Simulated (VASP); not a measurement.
Here is a VASP 6.6.1 calculation.

The input INCAR:

```
PREC     = Accurate       # precision mode
ENCUT    = 500            # plane-wave cutoff, eV
EDIFF    = 1E-6           # SCF threshold, eV
ISMEAR   = 0              # smearing method
SIGMA    = 0.01           # smearing width, eV
LREAL    = F              # projectors in reciprocal space
LASPH    = T              # aspherical terms in the spheres
NELM     = 120            # most SCF steps
ALGO     = Normal         # electronic algorithm
ISIF     = 2              # what is computed and relaxed
LWAVE    = F              # write WAVECAR
LCHARG   = F              # write CHGCAR
GGA      = PE             # functional
NBANDS   = 15             # bands
GGA_COMPAT= F
```

KPOINTS

```
regular mesh
0
Gamma
  8 8 8
```

File POSCAR:

```
KCl
1.0
    0.0000000000      3.1448483221      3.1448483221
    3.1448483221      0.0000000000      3.1448483221
    3.1448483221      3.1448483221      0.0000000000
K Cl
1 1
Direct
    0.0000000000      0.0000000000      0.0000000000
    0.5000000000      0.5000000000      0.5000000000
```

Potentials or basis: VASP PAW PBE potentials, release 64 (K_sv, Cl).

The run is started by

```console
$ cat potpaw_PBE.64/K_sv/POTCAR potpaw_PBE.64/Cl/POTCAR > POTCAR
$ mpirun -np 1 vasp_std > vasp.out
```

(1) Estimate the band gap on the k mesh.

(2) Predict the pressure.

## Answers

(1) 5.19 eV.

(2) 0.8 GPa.

The PBE single point behind this (2 atoms in its input) took 17 s (wall time) on one MPI rank of AMD EPYC 7R13 (Zen 3). The host was shared with other jobs.
